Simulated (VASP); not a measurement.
# Fe (I4_1/amd) in VASP: single point with PBEsol

Aim: the single point of Fe with PBEsol.

All numbers are computed with VASP 6.6.1; they aren't measurements. Logs are shortened: lines on timing, memory, paths and dates and some standing lists are left out, and cuts for length are marked.

## 1. The cell of the first run

The structure is tetragonal, space group I4_1/amd (No. 141). Conventional cell: a = 4.452 Å, b = 4.452 Å, c = 2.396 Å, α = 90.00°, β = 90.00°, γ = 90.00°. Within 3.0 Å of Fe (site symmetry -4m2) lie 10 Fe at 2.31 to 2.86 Å.

## 2. Single point, PBEsol, collinear spin, ferromagnetic start

Input file INCAR:

```
PREC = Accurate ; ENCUT = 600
EDIFF = 1E-6 ; ISMEAR = 0
SIGMA = 0.1 ; LREAL = F
LASPH = T ; NELM = 200
ALGO = Normal ; ISIF = 2
LWAVE = F ; LCHARG = F
ISPIN = 2 ; MAGMOM = 2.41 2.41
LORBIT = 11 ; LMAXMIX = 4
GGA = PS ; NBANDS = 19
GGA_COMPAT = F ; KPAR = 4
```

Input file KPOINTS:

```
regular mesh
0
Gamma
  26 26 26
```

Input file POSCAR:

```
Fe
1.0
   -2.2260127897      2.2260127897      1.1979421259
    2.2260127897     -2.2260127897      1.1979421259
    2.2260127897      2.2260127897     -1.1979421259
Fe
2
Direct
    0.0000000000      0.0000000000      0.0000000000
    0.7500000000      0.2500000000      0.5000000000
```

Potentials or basis: VASP PAW PBE potentials, release 64 (Fe).

Started as:

```bash
$ cat potpaw_PBE.64/Fe/POTCAR > POTCAR
$ mpirun -np 4 vasp_std > vasp.out
```

OUTCAR:

```text
PREC = Accurate
   ENCUT = 600
   EDIFF = 1E-6
   ISMEAR = 0
   LREAL = F
   LASPH = T
   NELM = 200
   ISIF = 2
   ISPIN = 2
   LORBIT = 11
   GGA = PS

 ion  position               nearest neighbor table
   1  0.000  0.000  0.000-   2 2.31   2 2.31   2 2.31   2 2.31   2 2.86   2 2.86   2 2.86   2 2.86

   2  0.750  0.250  0.500-   1 2.31   1 2.31   1 2.31   1 2.31   1 2.86   1 2.86   1 2.86   1 2.86

  LATTYP: Found a body centered tetragonal cell.
 ALAT       =     4.4520255794
 C/A-ratio  =     0.5381559942

  Lattice vectors:

 A1 = (  -2.2260127897,   2.2260127897,   1.1979421259)
 A2 = (   2.2260127897,  -2.2260127897,   1.1979421259)
 A3 = (   2.2260127897,   2.2260127897,  -1.1979421259)

Analysis of symmetry for initial positions (statically):
=====================================================================
 Subroutine PRICEL returns:
 Original cell was already a primitive cell.

 Routine SETGRP: Setting up the symmetry group for a
 body centered tetragonal supercell.

 Subroutine GETGRP returns: Found 16 space group operations
 (whereof  8 operations were pure point group operations)
 out of a pool of 16 trial point group operations.

The static configuration has the point symmetry D_2d.
 The point group associated with its full space group is D_4h.

Analysis of symmetry for dynamics (positions and initial velocities):
=====================================================================
 Subroutine PRICEL returns:
 Original cell was already a primitive cell.

 Routine SETGRP: Setting up the symmetry group for a
 body centered tetragonal supercell.

 Subroutine GETGRP returns: Found 16 space group operations
 (whereof  8 operations were pure point group operations)
 out of a pool of 16 trial point group operations.

The dynamic configuration has the point symmetry D_2d.
 The point group associated with its full space group is D_4h.

Analysis of structural, dynamic, and magnetic symmetry:
=====================================================================
 Subroutine PRICEL returns:
 Original cell was already a primitive cell.

 Routine SETGRP: Setting up the symmetry group for a
 body centered tetragonal supercell.

 Subroutine GETGRP returns: Found 16 space group operations
 (whereof  8 operations were pure point group operations)
 out of a pool of 16 trial point group operations.

The overall configuration has the point symmetry D_2d.
 The point group associated with its full space group is D_4h.

 Subroutine INISYM returns: Found 16 space group operations
 (whereof  8 operations are pure point group operations),
 and found     1 'primitive' translations

----------------------------------------------------------------------------------------

                                     Primitive cell

  volume of cell :      23.7438

  direct lattice vectors                    reciprocal lattice vectors
    -2.226012790  2.226012790  1.197942126     0.000000000  0.224616859  0.417382434
     2.226012790 -2.226012790  1.197942126     0.224616859  0.000000000  0.417382434
     2.226012790  2.226012790 -1.197942126     0.224616859  0.224616859  0.000000000

  length of vectors
     3.368283126  3.368283126  3.368283126     0.473983997  0.473983997  0.317656208

  position of ions in fractional coordinates (direct lattice)
     0.000000000  0.000000000  0.000000000
     0.750000000  0.250000000  0.500000000

  ion indices of the primitive-cell ions
   primitive index   ion index
                 1           1
                 2           2

----------------------------------------------------------------------------------------

 KPOINTS: regular mesh

Automatic generation of k-mesh.
 Grid dimensions read from file:
 generate k-points for:   26   26   26

 Generating k-lattice:

  Cartesian coordinates                     Fractional coordinates (reciprocal lattice)
     0.000000000  0.008639110  0.016053171     0.038461538 -0.000000000  0.000000000
     0.008639110  0.000000000  0.016053171    -0.000000000  0.038461538  0.000000000
     0.008639110  0.008639110  0.000000000     0.000000000  0.000000000  0.038461538

  Length of vectors
     0.018230154  0.018230154  0.012217546

  Shift w.r.t. Gamma in fractional coordinates (k-lattice)
     0.000000000  0.000000000  0.000000000

 Subroutine IBZKPT returns following result:
 ===========================================

 Found   1330 irreducible k-points:

 Following reciprocal coordinates:
            Coordinates               Weight
  0.000000  0.000000  0.000000      1.000000
  0.038462 -0.000000  0.000000      8.000000
  0.076923 -0.000000  0.000000      8.000000
  0.115385  0.000000 -0.000000      8.000000
  0.153846  0.000000 -0.000000      8.000000
  0.192308  0.000000 -0.000000      8.000000
[... 16 lines left out ...]
  0.346154  0.038462 -0.000000     16.000000
  0.384615  0.038462 -0.000000     16.000000
 [... further k-points ...]
   k-points           NKPTS =   1330   k-points in BZ     NKDIM =   1330   number of bands    NBANDS=     19
   number of dos      NEDOS =    301   number of ions     NIONS =      2
   total plane-waves  NPLWV =  21952
   dimension x,y,z NGX =    28 NGY =   28 NGZ =   28
   dimension x,y,z NGXF=    56 NGYF=   56 NGZF=   56
   ions per type =               2
   NGX,Y,Z   is equivalent  to a cutoff of  13.82, 13.82, 13.82 a.u.
   NGXF,Y,Z  is equivalent  to a cutoff of  27.64, 27.64, 27.64 a.u.
 SYSTEM =  unknown system
   PREC   = accura    normal or accurate (medium, high low for compatibility)
   ISTART =      0    job   : 0-new  1-cont  2-samecut
   ICHARG =      2    charge: 1-file 2-atom 10-const
   ISPIN  =      2    spin polarized calculation?
   LNONCOLLINEAR =      F non collinear calculations
   LSORBIT =      F    spin-orbit coupling
   LASPH  =      T    aspherical Exc in radial PAW
   ENCUT  =  600.0 eV  44.10 Ry    6.64 a.u.   6.73  6.73  6.73*2*pi/ulx,y,z
   NELM   =    200;   NELMIN=  2; NELMDL= -5     # of ELM steps
   EDIFF  = 0.1E-05   stopping-criterion for ELM
   LREAL  =      F    real-space projection
   EDIFFG = 0.1E-04   stopping-criterion for IOM
   NSW    =      0    number of steps for IOM
   IBRION =     -1    ionic relax: 0-MD 1-quasi-New 2-CG
   NFREE  =      0    steps in history (QN), initial steepest desc. (CG)
   ISIF   =      2    stress and relaxation
   ISYM   =      2    0-nonsym 1-usesym 2-fastsym
   POTIM  = 0.5000    time-step for ionic-motion
   TEBEG  =    0.0;   TEEND  =   0.0 temperature during run
   PSTRESS=    0.0 pullay stress
   NELECT =      16.0000    total number of electrons
   NUPDOWN=      -1.0000    fix difference up-down
   EMIN   =  10.00;   EMAX   =-10.00  energy-range for DOS
   EFERMI =   0.00;   METHOD = LEGACY
   ISMEAR =     0;   SIGMA  =   0.10  broadening in eV -4-tet -1-fermi 0-gaus
   EFERMI_NEDOS =   21; number of points for ismear=-14 and -15
   IALGO  =     38    algorithm
   IMIX   =      4    mixing-type and parameters
     AMIX     =   0.40;   BMIX     =  1.00
     AMIX_MAG =   1.60;   BMIX_MAG =  1.00
  volume/ion in A,a.u.               =      11.87        80.12
  Fermi-wavevector in a.u.,A,eV,Ry     =   1.435262  2.712251 28.027679  2.059976
  Thomas-Fermi vector in A             =   2.554580
   LORBIT       =     11    0 simple, 1 ext, 2 COOP (PROOUT), +10 PAW based schemes
   GGA     = PS    functional components
   LHFCALC =     F    Hartree Fock is set to
   AEXX    =    0.0000 exact exchange contribution
   IVDW    =     0    specifies the selected vdW correction
   LEPSILON=     F    determine dielectric tensor
   LRPA    =     F    only Hartree local field effects (RPA)
 spin polarized calculation
 Gauss-broadening in eV      SIGMA  =   0.10
  energy-cutoff  :      600.00
  volume of cell :       23.74
 maximum number of plane-waves:       807
   NGX = 13   NGY = 13   NGZ = 13

 number of electron      15.9999998 magnetization       4.4346411

 Free energy of the ion-electron system (eV)
  ---------------------------------------------------
  ext. energy  EPLUGINS =         0.00000000
  ---------------------------------------------------
  free energy    TOTEN  =       -16.68659333 eV

  energy without entropy =      -16.67382638  energy(sigma->0) =      -16.68020986

 E-fermi :   5.5570     XC(G=0): -12.9659

 val. band max:        5.5567128962   @ k =   0.4231   0.4231   0.0000
 cond. band min:       5.5572455901   @ k =  -0.4231   0.1923   0.0385
 fundamental gap:      0.0005326939
 Fermi energy:         5.5569553233

 spin component 1

 k-point     1 :       0.0000    0.0000    0.0000
  band No.  band energies     occupation
      1      -2.9953      1.00000
      2       0.2343      1.00000
      3       1.6532      1.00000
      4       1.9563      1.00000
      5       2.3967      1.00000
      6       4.2840      1.00000
[... 11 lines left out ...]
     18      30.6107      0.00000
     19      31.1018      0.00000

 k-point     2 :       0.0385   -0.0000    0.0000
  band No.  band energies     occupation
      1      -2.9397      1.00000
      2       0.2579      1.00000
      3       1.6511      1.00000
      4       2.0084      1.00000
      5       2.4198      1.00000
      6       4.1437      1.00000
[... 11 lines left out ...]
     18      29.5184      0.00000
     19      29.6458      0.00000

 k-point     3 :       0.0769   -0.0000    0.0000
  band No.  band energies     occupation
      1      -2.7742      1.00000
      2       0.3274      1.00000
      3       1.6590      1.00000
      4       2.1451      1.00000
      5       2.4862      1.00000
      6       3.9205      1.00000
[... 434 lines left out ...]
      1       0.5666      1.00000
      2       1.0177      1.00000
      3       1.7176      1.00000
      4       2.4434      1.00000
      5       2.6905      1.00000
      6       3.3177      1.00000
[... 11 lines left out ...]
     18      23.7000      0.00000
     19      25.3770      0.00000

 k-point    24 :       0.3846    0.0385   -0.0000
  band No.  band energies     occupation
      1       0.6937      1.00000
      2       0.9309      1.00000
      3       1.7719      1.00000
      4       2.4127      1.00000
      5       2.8654      1.00000
      6       3.3849      1.00000
[... 11 lines left out ...]
     18      24.8996      0.00000
     19      25.5146      0.00000

 [... further k-points ...]

 spin component 2

 k-point     1 :       0.0000    0.0000    0.0000
  band No.  band energies     occupation
      1      -2.6289      1.00000
      2       1.9860      1.00000
      3       3.1049      1.00000
      4       3.4985      1.00000
      5       4.0831      1.00000
      6       6.7767      0.00000
[... 11 lines left out ...]
     18      31.1223      0.00000
     19      31.5368      0.00000

 k-point     2 :       0.0385   -0.0000    0.0000
  band No.  band energies     occupation
      1      -2.5732      1.00000
      2       2.0125      1.00000
      3       3.1050      1.00000
      4       3.5519      1.00000
      5       4.1078      1.00000
      6       6.5896      0.00000
[... 11 lines left out ...]
     18      30.0830      0.00000
     19      30.2028      0.00000

 k-point     3 :       0.0769   -0.0000    0.0000
  band No.  band energies     occupation
      1      -2.4072      1.00000
      2       2.0904      1.00000
      3       3.1166      1.00000
      4       3.6963      1.00000
      5       4.1791      1.00000
      6       6.2968      0.00000
[... 434 lines left out ...]
      1       1.4697      1.00000
      2       2.7777      1.00000
      3       3.2840      1.00000
      4       4.0548      1.00000
      5       4.8869      1.00000
      6       4.9901      1.00000
[... 11 lines left out ...]
     18      24.2418      0.00000
     19      26.0395      0.00000

 k-point    24 :       0.3846    0.0385   -0.0000
  band No.  band energies     occupation
      1       1.8578      1.00000
      2       2.6743      1.00000
      3       3.3028      1.00000
      4       4.0210      1.00000
      5       4.9952      1.00000
      6       5.1785      1.00000
[... 11 lines left out ...]
     18      25.3856      0.00000
     19      26.1697      0.00000

 [... further k-points ...]

------------------------ aborting loop because EDIFF is reached ----------------------------------------

  FORCE on cell =-STRESS in cart. coord.  units (eV):
  Direction    XX          YY          ZZ          XY          YZ          ZX
  --------------------------------------------------------------------------------------
  -------------------------------------------------------------------------------------
  Total       -0.0250256     -0.0250256     -0.0247188      0.0000000      0.0000000      0.0000000
  in kB       -1.6886686     -1.6886686     -1.6679620      0.0000000      0.0000000      0.0000000
  external PRESSURE =      -1.6817664 kB  Pullay stress =       0.0000000 kB

 VOLUME and BASIS-vectors are now :
 -----------------------------------------------------------------------------
  energy-cutoff  :      600.00
  volume of cell :       23.74
      direct lattice vectors                 reciprocal lattice vectors
    -2.226012790  2.226012790  1.197942126     0.000000000  0.224616859  0.417382434
     2.226012790 -2.226012790  1.197942126     0.224616859  0.000000000  0.417382434
     2.226012790  2.226012790 -1.197942126     0.224616859  0.224616859  0.000000000

 POSITION                                       TOTAL-FORCE (eV/Angst)
 -----------------------------------------------------------------------------------
      0.00000      0.00000      0.00000         0.000000      0.000000     -0.000000
      0.00000      2.22601      0.59897        -0.000000     -0.000000      0.000000
 -----------------------------------------------------------------------------------
    total drift:                               -0.000000      0.000000      0.000000

  FREE ENERGIE OF THE ION-ELECTRON SYSTEM (eV)
  ---------------------------------------------------
  free  energy   TOTEN  =       -16.6865933305 eV

  energy  without entropy=      -16.6738263799  energy(sigma->0) =      -16.68020986

 total charge

# of ion       s       p       d       tot
------------------------------------------
    1        0.510   0.497   6.308   7.315
    2        0.510   0.497   6.308   7.315
--------------------------------------------------
tot          1.021   0.994  12.616  14.631

 magnetization (x)

# of ion       s       p       d       tot
------------------------------------------
    1        0.000  -0.007   2.200   2.194
    2        0.000  -0.007   2.200   2.194
--------------------------------------------------
tot          0.001  -0.013   4.401   4.388
```

Run time: 9.3 min. Hardware: 4 MPI ranks of Oxide Virtual Turin-like, shared host; peak memory 0.97 GiB.

Results:

```
Free energy                                           : -16.6866 eV
Pressure                                              : -0.2 GPa
Net moment                                            : 4.43 μB per cell
Site moments                                          : Fe +2.19 μB
Valence electrons inside the program's atomic spheres : Fe 7.32
```

Levels at points of the mesh, in eV from the Fermi level:
Spin up:
| k point | band 8 | band 9 | band 10 | band 11 | band 12 | band 13 |
| --- | --- | --- | --- | --- | --- | --- |
| (0.00, 0.00, 0.00) | -1.23 | -1.23 | -0.40 | 0.77 | 6.11 | 6.11 |
| (0.50, 0.00, 0.00) | -1.25 | -0.32 | -0.19 | 1.66 | 5.08 | 8.05 |
| (0.50, 0.50, 0.00) | -1.55 | -0.76 | -0.76 | -0.52 | -0.52 | 12.37 |
| (0.50, 0.50, 0.50) | -1.20 | -1.08 | -1.08 | -1.08 | -1.08 | 5.19 |
Spin down:
```tsv
k point	band 3	band 4	band 5	band 6	band 7	band 8	band 9	band 10
(0.00, 0.00, 0.00)	-2.45	-2.06	-1.47	1.22	1.22	1.26	1.26	2.46
(0.50, 0.00, 0.00)	-2.11	-1.68	-0.26	0.03	0.09	1.40	1.70	1.71
(0.50, 0.50, 0.00)	-1.87	-1.87	-1.05	-1.05	0.78	0.78	1.69	1.69
(0.50, 0.50, 0.50)	-1.51	-1.51	-0.90	-0.90	0.89	0.89	1.42	1.42
```

Caveat: the PAW data sets were made with another functional, which shifts forces and pressure a little.
